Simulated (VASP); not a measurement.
Input of a VASP 6.6.1 run:

File POSCAR:

```
CsCl
1.0
    8.2736647987      0.0000000000      0.0000000000
    0.0000000000      8.2736647987      0.0000000000
    0.0000000000      0.0000000000      8.2736647987
Cs Cl
8 8
Direct
   -0.0439171768     -0.0200533867      0.0170367066
    0.0315560282     -0.0229402574      0.5214802757
    0.0241456483      0.5083571914      0.0115227052
    0.0089282080      0.5150608713      0.4517746477
    0.5402095817     -0.0471161220      0.0502261102
    0.4943075529      0.0308209247      0.4862435327
    0.5080442709      0.5039430653      0.0303868970
    0.4752617003      0.4800804839      0.5212687612
    0.2825635383      0.2752861103      0.2377019190
    0.2913370385      0.2733178168      0.7798150103
    0.2875354583      0.7367704818      0.2086589247
    0.2365563565      0.7276018725      0.6896689845
    0.7065717723      0.2570318053      0.2209226557
    0.7952400974      0.1848425138      0.6969807383
    0.7849212118      0.6845342587      0.2096392641
    0.7574401613      0.7490690221      0.7658432090
```

Contents of INCAR.step1:

```
SYSTEM = CsCl
PREC     = Accurate       ! precision mode
ENCUT    = 440            ! plane-wave cutoff, eV
ISMEAR   = -1             ! smearing method
SIGMA    = 0.19           ! smearing width, eV
LREAL    = .False.        ! projectors in reciprocal space
LASPH    = .True.         ! aspherical terms in the spheres
NELM     = 120            ! most SCF steps
NBANDS   = 78             ! bands
GGA      = PE             ! functional
ALGO     = Normal         ! electronic algorithm
EDIFF    = 1E-5           ! SCF threshold, eV
LWAVE    = .True.         ! write WAVECAR
LCHARG   = .False.        ! write CHGCAR
GGA_COMPAT= .False.
```

The input INCAR.step2:

```
SYSTEM = CsCl
PREC     = Accurate       ! precision mode
ENCUT    = 440            ! plane-wave cutoff, eV
EDIFF    = 1E-6           ! SCF threshold, eV
ISMEAR   = -1             ! smearing method
SIGMA    = 0.19           ! smearing width, eV
LREAL    = .False.        ! projectors in reciprocal space
LASPH    = .True.         ! aspherical terms in the spheres
NELM     = 120            ! most SCF steps
ALGO     = Normal         ! electronic algorithm
ISIF     = 2              ! what is computed and relaxed
LWAVE    = .False.        ! write WAVECAR
LCHARG   = .False.        ! write CHGCAR
METAGGA  = R2SCAN         ! meta-GGA
LMIXTAU  = .True.       
NBANDS   = 78             ! bands
ISTART   = 1            
GGA_COMPAT= .False.
```

The input KPOINTS:

```
regular mesh
0
Gamma
  2 2 2
  0 0 0
```

Potentials or basis: VASP PAW PBE potentials, release 64 (Cs_sv, Cl).

The run is started by

```console
$ cat potpaw_PBE.64/Cs_sv/POTCAR potpaw_PBE.64/Cl/POTCAR > POTCAR
$ cp INCAR.step1 INCAR
$ mpirun -np 1 vasp_std > vasp.out
$ cp INCAR.step2 INCAR
$ mpirun -np 1 vasp_std > vasp.out
```

Task: Predict the largest force.

Result: 1.695 eV/Å.

Task: What does it give for the pressure?

Result: 3.2 GPa.

Task: Predict the band gap on the k mesh.

Result: 5.51 eV (least direct gap 5.52 eV).

Stress tensor (GPa, compression positive):
```
 3.66 -0.60 -0.26
-0.60  3.34  0.20
-0.26  0.20  2.67
```

Caveat: the cell stands under pressure; the atoms stand as in a frame of molecular dynamics; the PAW data sets were made with another functional, which shifts forces and pressure a little; spin-orbit coupling is left out, which moves the levels of the heavy elements. A k mesh can miss the band edges.

Run time: the r2SCAN single point behind this (16 atoms in its input) took 23 min of wall time on one MPI rank of virtual AMD Turin. The host was shared with other jobs.
